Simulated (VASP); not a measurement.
Al4N, 5 atoms in the cell. The cell holds a slab with vacuum, 5 atoms: a = 2.839 Å, b = 4.015 Å, c = 19.716 Å, α = 90.00°, β = 90.00°, γ = 90.00°. 

* Program: VASP 6.6.1
* Task: single point
* Functional: PBEsol
* Potentials or basis: VASP PAW PBE potentials, release 64 (Al, N)
* Cutoff: 520 eV
* k mesh: 9 × 7 × 1
* Occupations: gaussian, width 0.1 eV
* Spin: no spin polarisation
* Dipole correction: yes
* Further INCAR settings: ALGO = Normal; EDIFF = 1e-06; NBANDS = 16; NELMDL = -8

Potentials or basis: VASP PAW PBE potentials, release 64 (Al, N).

The run is started by

```bash
$ cat potpaw_PBE.64/Al/POTCAR potpaw_PBE.64/N/POTCAR > POTCAR
$ mpirun -np 1 vasp_std > vasp.out
```

Hardware: 1 thread of Intel Xeon 8481C, on a shared host.

Task: Estimate the wall time of this run.

Result: It took 2.3 min on 1 thread of Intel Xeon 8481C, with other jobs on the host, peak memory 0.34 GiB. Counts: scf iterations 27, k points 20.
